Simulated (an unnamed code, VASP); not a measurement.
**Two plane-wave programs on InSe**

```
In Se
1.0
    -2.00000   -3.46410    0.00000
     2.00000   -3.46410    0.00000
     0.00000    0.00000   25.95001
In Se
6 6
Direct
  0.00000 0.00000 0.74730
  0.33333 0.33333 0.10632
  0.66667 0.66667 0.42681
  0.00000 0.00000 0.85517
  0.33333 0.33333 0.21420
  0.66667 0.66667 0.53469
  0.00000 0.00000 0.37762
  0.33333 0.33333 0.69810
  0.66667 0.66667 0.05713
  0.00000 0.00000 0.58385
  0.33333 0.33333 0.90434
  0.66667 0.66667 0.26336
```

Alike in both runs: task single point; functional PBEsol; k mesh 10 × 10 × 2; occupations gaussian, width 0.03 eV; no spin polarisation.

```csv
,VASP,unnamed code
version,VASP 6.6.1,unnamed code
potentials or method,"VASP PAW PBE potentials, release 64 (In_d, Se)","scalar-relativistic, plane waves, PAW"
plane-wave cutoff (eV),500,420
valence electrons in the cell,114,174
```

|  | VASP | unnamed code | unnamed code less VASP |
| --- | --- | --- | --- |
| gap on the k mesh at the Fermi level (eV) | 0.53 | 0.54 | +0.011 |
| least direct gap on the mesh (eV) | 0.53 | 0.54 | +0.011 |
| pressure (GPa) | 0.2 | 0.1 | -0.07 |
| traceless stress, the component that is largest in VASP (GPa) | -0.37 | -0.36 | +0.012 |
| rms of the force components (eV/Å) | 0.073 | 0.064 | -0.0091 |

VASP's potentials were made for PBE, not for PBEsol. Atom by atom the forces differ by 0.011 eV/Å (rms over components). With one functional, cell and mesh, what is left measures potentials, basis and numerics. VASP's potentials hold 114 valence electrons a cell and the unnamed code's 174, so a difference there can come from the potentials and not from the codes.

How long it took:

- unnamed code: 24 s of wall time on 2 threads of an Intel Xeon 6975P-C (Granite Rapids), started by `dft run input.yaml --threads 2 --pin off --max-ram 5120MiB --backend cpu --events-out ev --progress --plain --runs-dir out`.

Each run was timed once on a shared host, so it is rough. A run may also have computed things that aren't shown. The unnamed code was a development build. These times show the scale of the cost.
